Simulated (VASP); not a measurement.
Wanted: the native input for a VASP 6.6.1 run.

```yaml
Task: single point
Functional: PBE
Potentials_or_basis: VASP PAW PBE potentials, release 64 (Se, Ge_d)
Cutoff: 500 eV
k_mesh: 3 × 7 × 6
Occupations: fermi-dirac, width 0.05 eV
Spin: no spin polarisation
Dipole_correction: no
Further_INCAR_settings: ALGO = Normal; EDIFF = 1e-06; NBANDS = 50
```

The structure of GeSe lies in POSCAR:

```
GeSe
1.0
   11.0016223539      0.0000000000      0.0000000000
    0.0000000000      3.8949209817      0.0000000000
    0.0000000000      0.0000000000      4.4659041622
Se Ge
4 4
Direct
    0.1480000000      0.2500000000      0.5030000000
    0.6480000000      0.2500000000      0.9970000000
    0.3520000000      0.7500000000      0.0030000000
    0.8520000000      0.7500000000      0.4970000000
    0.8790000000      0.2500000000      0.1060000000
    0.3790000000      0.2500000000      0.3940000000
    0.6210000000      0.7500000000      0.6060000000
    0.1210000000      0.7500000000      0.8940000000
```

These files were run (other wordings do the same):

INCAR

```
PREC     = Accurate       # precision mode
ENCUT    = 500            # plane-wave cutoff, eV
EDIFF    = 1E-6           # SCF threshold, eV
ISMEAR   = -1             # smearing method
SIGMA    = 0.05           # smearing width, eV
LREAL    = F              # projectors in reciprocal space
LASPH    = T              # aspherical terms in the spheres
NELM     = 120            # most SCF steps
ALGO     = Normal         # electronic algorithm
ISIF     = 2              # what is computed and relaxed
LWAVE    = F              # write WAVECAR
LCHARG   = F              # write CHGCAR
GGA      = PE             # functional
NBANDS   = 50             # bands
GGA_COMPAT= F
```

KPOINTS

```
Automatic mesh
0
Gamma
  3 7 6
```

Potentials or basis: VASP PAW PBE potentials, release 64 (Se, Ge_d).

The run is started by

```bash
$ cat potpaw_PBE.64/Se/POTCAR potpaw_PBE.64/Ge_d/POTCAR > POTCAR
$ mpirun -np 1 vasp_std > vasp.out
```

It gave:

| Property | Result |
| --- | --- |
| Pressure | -0.2 GPa |
| Largest force | 0.207 eV/Å |
| Band gap on the k mesh | 0.75 eV (least direct gap 0.83 eV) |

It took 4.5 min on 1 thread of Oxide Virtual Turin-like Processor, with other jobs on the host, peak memory 0.36 GiB.
